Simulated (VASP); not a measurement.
A run of VASP 6.6.1 is set up as follows.

File POSCAR:

```
MnHg
1.0
    3.3175330000      0.0000000000      0.0000000000
   -0.0418290000      3.3523120000      0.0000000000
    0.0000000000      0.0000000000     15.3709450000
Hg Mn
1 1
Direct
    0.0090220000      0.9496380000      0.1470030000
    0.4952280000      0.5614540000      0.0576480000
```

INCAR.step1

```
SYSTEM = MnHg
PREC = Accurate
ENCUT = 440
ISMEAR = -1
SIGMA = 0.1
LREAL = .FALSE.
LASPH = .TRUE.
NELM = 120
NBANDS = 20
GGA = PE
ALGO = Normal
EDIFF = 1E-5
LWAVE = .TRUE.
LCHARG = .FALSE.
GGA_COMPAT = .FALSE.
NELMDL = -8
```

Contents of INCAR.step2:

```
SYSTEM = MnHg
PREC = Accurate
ENCUT = 440
EDIFF = 1E-6
ISMEAR = -1
SIGMA = 0.1
LREAL = .FALSE.
LASPH = .TRUE.
NELM = 120
ALGO = Normal
ISIF = 2
LWAVE = .FALSE.
LCHARG = .FALSE.
METAGGA = R2SCAN
LMIXTAU = .TRUE.
NBANDS = 20
ISTART = 1
GGA_COMPAT = .FALSE.
```

Contents of KPOINTS:

```
Automatic mesh
0
Gamma
  5 5 1
  0 0.5 0
```

Potentials or basis: VASP PAW PBE potentials, release 64 (Hg, Mn_pv).

Command:

```console
$ cat potpaw_PBE.64/Hg/POTCAR potpaw_PBE.64/Mn_pv/POTCAR > POTCAR
$ cp INCAR.step1 INCAR
$ mpirun -np 1 vasp_std > vasp.out
$ cp INCAR.step2 INCAR
$ mpirun -np 1 vasp_std > vasp.out
```

**Question.** Predict the largest force.

**Answer.** 1.296 eV/Å.

**Question.** Estimate the band gap on the k mesh.

**Answer.** Zero (an odd number of electrons rules out a gap without spin polarisation).

Forces in eV/Å, atoms in the order of the input:
```
Hg  -0.200  1.280  0.011
Mn   0.200 -1.280 -0.011
```

Caveat: the k points lie up to 0.38 Å⁻¹ apart, too coarse for converged energies and pressures of a metal; the PAW data sets were made with another functional, which shifts forces and pressure a little; spin-orbit coupling is left out, which moves the levels of the heavy elements; the run has no spin polarisation. Spin polarisation is off, so any magnetic state and its effect on volume and gap are missing.

Cost: the r2SCAN single point behind this (2 atoms in its input) took 24 min of wall time on one MPI rank of Intel Xeon 8259CL. The host was shared, so the time is rough.
